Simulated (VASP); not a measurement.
A run of VASP 6.6.1 is set up as follows.

Contents of INCAR:

```
PREC = Accurate ; ENCUT = 520
EDIFF = 1E-6 ; ISMEAR = 0
SIGMA = 0.01 ; LREAL = Auto
LASPH = T ; NELM = 60
ALGO = Normal ; ISIF = 2
LWAVE = F ; LCHARG = F
GGA = PE ; IBRION = 2
NSW = 100 ; EDIFFG = -0.03
NELECT = 760.0 ; NCORE = 2
```

File KPOINTS:

```
Automatic mesh
0
Gamma
  1 1 1
```

File POSCAR:

```
BeAl95N95
1.0
   12.5190278300      0.0000001200      0.0000000000
   -6.2595140100     10.8417960700      0.0000000000
    0.0000000000      0.0000000000     15.0522098900
Al N Be
95 95 1
Direct
    0.1666666700      0.0833333300      0.1664117900
    0.0833333300      0.1666666700      0.3330784600
    0.1666666700      0.0833333300      0.4997451200
    0.0833333300      0.1666666700      0.6664117900
    0.1666666700      0.0833333300      0.8330784600
    0.0833333300      0.1666666700      0.9997451200
[... 183 lines left out ...]
    0.8333333300      0.9166666700      0.7935882100
    0.6666666700      0.5833333300      0.4997451200
```

Potentials or basis: VASP PAW PBE potentials, release 64 (Al, N, Be).

The run is started by

```sh
$ cat potpaw_PBE.64/Al/POTCAR potpaw_PBE.64/N/POTCAR potpaw_PBE.64/Be/POTCAR > POTCAR
$ mpirun -np 8 vasp_gam > vasp.out
```

Question: Estimate the energy gained by relaxing.

Answer: 15.7 meV/atom.

Step by step:
```tsv
step	energy change (eV)	largest force (eV/Å)	pressure (GPa)
1	0.0000	2.5287	-2.17
2	-0.6987	2.2956	-2.16
3	-0.9518	1.7501	-2.08
4	-1.3704	2.0645	-1.99
5	-1.4616	2.6855	-1.72
6	-1.6923	1.5752	-1.86
7	-2.0910	1.2832	-1.81
8	-2.4060	0.8619	-1.67
9	-2.6755	0.6148	-1.60
10	-2.7298	0.6594	-1.53
11	-2.8632	0.4293	-1.52
12	-2.8818	0.5071	-1.50
13	-2.9305	0.3372	-1.50
14	-2.9358	0.4286	-1.50
15	-2.9657	0.2708	-1.49
16	-2.9701	0.2688	-1.49
17	-2.9864	0.1630	-1.49
18	-2.9872	0.1397	-1.49
19	-2.9971	0.0820	-1.49
20	-2.9976	0.0777	-1.49
21	-3.0018	0.0433	-1.49
22	-3.0019	0.0465	-1.49
23	-3.0036	0.0322	-1.49
24	-3.0036	0.0337	-1.49
25	-3.0043	0.0209	-1.49
```

Caveat: the k points lie up to 0.58 Å⁻¹ apart; the cell carries a net charge on a neutralising background, which shifts energy and pressure; the cell is charged against a uniform background, so pressure and absolute levels hang on convention.

Timing: the PBE relaxation behind this (191 atoms in its input) needed 87 min (wall time) on 8 MPI ranks of Intel Xeon Platinum 8375C (Ice Lake). The host was shared with other jobs, which can slow a run.
